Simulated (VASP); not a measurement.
Set up this calculation in VASP 6.6.1, as the native input.

```
Task                   : single point
Functional             : PBE
Potentials or basis    : VASP PAW PBE potentials, release 64 (Cm, P)
Cutoff                 : 520 eV
k mesh                 : 6 × 6 × 4
Occupations            : gaussian, width 0.05 eV
Spin                   : collinear spin
Starting moments       : [7.41, 7.41, 0.0, 0.0] μB
Dipole correction      : no
Further INCAR settings : ALGO = Normal; EDIFF = 1e-07; NBANDS = 35
```

The structure of CmP lies in POSCAR:

```
CmP
1.0
    5.0135724020      0.0000000000      0.0000000000
   -2.5067862010      4.3418810639      0.0000000000
    0.0000000000      0.0000000000      5.8335511399
Cm P
2 2
Direct
    0.6666666667      0.3333333333      0.0625938445
    0.3333333333      0.6666666667      0.5625938445
    0.6666666667      0.3333333333      0.5626061555
    0.3333333333      0.6666666667      0.0626061555
```

The input as run:

INCAR

```
PREC = Accurate
ENCUT = 520
EDIFF = 1E-7
ISMEAR = 0
SIGMA = 0.05
LREAL = F
LASPH = T
NELM = 150
ALGO = Normal
ISIF = 2
LWAVE = F
LCHARG = F
ISPIN = 2
MAGMOM = 7.41 7.41 0 0
LORBIT = 11
LMAXMIX = 6
GGA = PE
NBANDS = 35
```

KPOINTS

```
regular mesh
0
Gamma
  6 6 4
```

Potentials or basis: VASP PAW PBE potentials, release 64 (Cm, P).

Run with:

```bash
$ cat potpaw_PBE.64/Cm/POTCAR potpaw_PBE.64/P/POTCAR > POTCAR
$ mpirun -np 1 vasp_std > vasp.out
```

It gave:

The pressure is -4.3 GPa and the band gap on the k mesh is zero (filled and empty bands overlap). The net moment is 14.00 μB per cell and the site moments are Cm +6.76; P -0.08 μB. The valence electrons inside the program's atomic spheres are Cm 16.06; P 2.54.

Caveat: the magnetic or orbital state may not be the lowest; the cell stands under tension; spin-orbit coupling is left out, which moves the levels of the heavy elements.

Wall time 8.8 min on 1 thread of Intel(R) Xeon(R) 6975P-C (Granite Rapids), on a shared host, peak memory 0.42 GiB.
